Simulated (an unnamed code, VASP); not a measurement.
NaI in VASP and in the unnamed code

```
CELL_PARAMETERS angstrom
4.02680 0.00000 0.00000
0.00000 4.04054 0.00000
0.00000 0.00000 4.04054
ATOMIC_POSITIONS crystal
Na 0.00000 0.00000 0.00000
I 0.50000 0.50000 0.50000
```

Change from the starting cell: uniaxial_x strain -0.3%.

Alike in both runs: task single point; functional HSE06; k mesh 4 × 4 × 4; no spin polarisation.

|  | VASP | unnamed code |
| --- | --- | --- |
| version | VASP 6.6.1 | unnamed code |
| potentials or method | VASP PAW PBE potentials, release 64 (Na_pv, I) | plane waves, PAW |
| plane-wave cutoff (eV) | 520 | 420 |
| occupations | gaussian, width 0.01 eV | fixed |
| valence electrons in the cell | 14 | 26 |

```csv
,VASP,unnamed code,unnamed code less VASP
gap on the k mesh at the Fermi level (eV),3.21,3.23,+0.018
pressure (GPa),0.3,0.3,+0.01
"traceless stress, the component that is largest in VASP (GPa)",0.12,0.12,+0.001
```

VASP's potentials hold 14 valence electrons a cell and the unnamed code's 26, so a difference there can come from the potentials and not from the codes. The unnamed code's warnings: stress exchange threshold loose, stress scf threshold loose.

Neither program's run includes spin-orbit coupling.

Time and hardware:

- unnamed code: 36 s of wall time on 4 threads (processor not recorded), started by `dft run input.yaml --threads 4 --pin off --max-ram 3686MiB --backend cpu --events-out ev --progress --plain --runs-dir out`.

Each time is that of a single run on a host shared with other jobs, which can slow it. A run may also have computed things that aren't shown. The unnamed code was a development build.
